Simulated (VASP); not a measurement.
## I: single point with LDA

Crystal: I.

```
CELL_PARAMETERS angstrom
0.00000 3.48977 3.48977
3.48977 0.00000 3.48977
3.48977 3.48977 0.00000
ATOMIC_POSITIONS crystal
I 0.80750 0.89750 0.89750
I 0.19250 0.10250 0.10250
```

This cell differs from its parent crystal: shortest bond scaled by 0.82.

```
Program             : VASP 6.6.1
Task                : single point
Functional          : LDA
Potentials or basis : VASP PAW LDA potentials, release 64 (I)
Cutoff              : 520 eV
k mesh              : 8 × 8 × 8
Occupations         : fermi-dirac, width 0.05 eV
Spin                : no spin polarisation
```

```json
{
 "Pressure": "12.0 GPa",
 "Largest force": "2.063 eV/Å",
 "Band gap on the k mesh": "zero (bands 7 and 8 overlap by 0.34 eV)"
}
```

Forces in eV/Å, atoms in the order of the input:
```
I   -1.191  1.191  1.191
I    1.191 -1.191 -1.191
```

Stress tensor (GPa, compression positive):
```
11.96 -6.67 -6.67
-6.67 11.96  6.67
-6.67  6.67 11.96
```

Levels at points of the mesh, in eV from the Fermi level:
| k point | band 4 | band 5 | band 6 | band 7 | band 8 | band 9 | band 10 | band 11 |
| --- | --- | --- | --- | --- | --- | --- | --- | --- |
| (0.00, 0.00, 0.00) | -3.18 | -3.18 | -3.16 | -3.16 | -0.03 | 2.81 | 5.80 | 5.80 |
| (0.50, 0.00, 0.00) | -4.81 | -4.81 | -0.70 | -0.70 | 1.26 | 2.95 | 5.31 | 5.31 |
| (0.00, 0.50, 0.00) | -5.14 | -3.71 | -2.87 | -0.29 | 0.66 | 4.68 | 5.10 | 5.77 |
| (0.50, 0.50, 0.00) | -5.30 | -3.92 | -2.42 | 0.20 | 1.36 | 3.43 | 5.44 | 6.58 |

Wall time 56 s on 1 thread of Intel(R) Xeon(R) Platinum 8259CL CPU @ 2.50GHz (Skylake/Cascade Lake) (shared host), peak memory 0.22 GiB.

Caveat: the cell differs from its parent crystal (shortest bond scaled by 0.82); the cell stands under pressure; spin-orbit coupling is left out, which moves the levels of the heavy elements; forces of over 1 eV/Å act on the atoms, so gaps and moduli don't describe the material at rest.
